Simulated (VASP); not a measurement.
Here is a VASP 6.6.1 calculation.

Contents of POSCAR:

```
Sb2H
1.0
    2.0146900601      1.1631818485      4.5464292541
   -2.0146900601      1.1631818485      4.5464292541
    0.0000000000     -2.3263636971      4.5464292540
Sb H
2 1
Direct
    0.2308179506      0.2308179506      0.2308179506
    0.7691820494      0.7691820494      0.7691820494
    0.0000000000      0.0000000000      0.0000000000
```

File INCAR.step1:

```
SYSTEM = Sb2H
PREC     = Accurate       ! precision mode
ENCUT    = 520            ! plane-wave cutoff, eV
ISMEAR   = 0              ! smearing method
SIGMA    = 0.1            ! smearing width, eV
LREAL    = .FALSE.        ! projectors in reciprocal space
LASPH    = .TRUE.         ! aspherical terms in the spheres
NELM     = 80             ! most SCF steps
NBANDS   = 12             ! bands
GGA      = PE             ! functional
ALGO     = Normal         ! electronic algorithm
EDIFF    = 1E-4           ! SCF threshold, eV
LWAVE    = .TRUE.         ! write WAVECAR
LCHARG   = .FALSE.        ! write CHGCAR
```

The input INCAR.step2:

```
SYSTEM = Sb2H
PREC     = Accurate       ! precision mode
ENCUT    = 520            ! plane-wave cutoff, eV
EDIFF    = 1E-6           ! SCF threshold, eV
ISMEAR   = 0              ! smearing method
SIGMA    = 0.1            ! smearing width, eV
LREAL    = .FALSE.        ! projectors in reciprocal space
LASPH    = .TRUE.         ! aspherical terms in the spheres
NELM     = 80             ! most SCF steps
ALGO     = Normal         ! electronic algorithm
ISIF     = 2              ! what is computed and relaxed
LWAVE    = .FALSE.        ! write WAVECAR
LCHARG   = .FALSE.        ! write CHGCAR
METAGGA  = R2SCAN         ! meta-GGA
LMIXTAU  = .TRUE.       
NBANDS   = 12             ! bands
ISTART   = 1
```

File KPOINTS:

```
Automatic mesh
0
G
  12 12 12
  0 0 0
```

Potentials or basis: VASP PAW PBE potentials, release 64 (Sb, H).

The run is started by

```bash
$ cat potpaw_PBE.64/Sb/POTCAR potpaw_PBE.64/H/POTCAR > POTCAR
$ cp INCAR.step1 INCAR
$ mpirun -np 1 vasp_std > vasp.out
$ cp INCAR.step2 INCAR
$ mpirun -np 1 vasp_std > vasp.out
```

Problem. Predict the pressure.

Solution. 0.0 GPa.

Problem. Predict the largest force.

Solution. 0.054 eV/Å.

Stress tensor (GPa, compression positive):
```
0.00 0.00 0.00
0.00 0.00 0.00
0.00 0.00 0.13
```

Caveat: the PAW data sets were made with another functional, which shifts forces and pressure a little; an odd number of electrons without spin polarisation forces a metal; a magnetic or distorted state may lie lower.

Time and hardware: a run of the r2SCAN single point behind this (3 atoms in its input) took 5 min (wall time) on one MPI rank of Intel Xeon Platinum 8488C (Sapphire Rapids). The host was shared with other jobs.
